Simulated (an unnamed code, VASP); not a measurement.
Two plane-wave programs on BN

```
B N
1.0
     2.51515    0.00000    0.00000
    -1.25758    2.17819    0.00000
     0.00000    0.00000    4.16063
B N
2 2
Direct
  0.33333 0.66667 0.99987
  0.66667 0.33333 0.49987
  0.33333 0.66667 0.37413
  0.66667 0.33333 0.87413
```

Alike in both runs: task single point; functional HSE06; k mesh 9 × 9 × 4; no spin polarisation.

```csv
,VASP,unnamed code
version,VASP 6.6.1,unnamed code
potentials or method,"VASP PAW PBE potentials, release 64 (B, N)","scalar-relativistic, plane waves, PAW"
plane-wave cutoff (eV),520,420
occupations,"gaussian, width 0.01 eV",fixed
valence electrons in the cell,16,16
```

The unnamed code gave:

- gap on the k mesh at the Fermi level (eV): 6.45
- least direct gap on the mesh (eV): 10.13

Question: What did VASP give for the same quantities?

Answer: gap on the k mesh at the Fermi level (eV): 6.44; least direct gap on the mesh (eV): 10.12.

Cost of the runs:

- unnamed code: 9 s of wall time on 4 threads of an Intel Xeon Platinum 8488C (Sapphire Rapids), started by `dft run input.yaml --threads 4 --pin off --max-ram 10240MiB --backend cpu --events-out ev --progress --plain --runs-dir out`.

Each run was timed once on a shared host, so it is rough. A run may also have computed things that aren't shown. The unnamed code was a development build. These times show the scale of the cost.
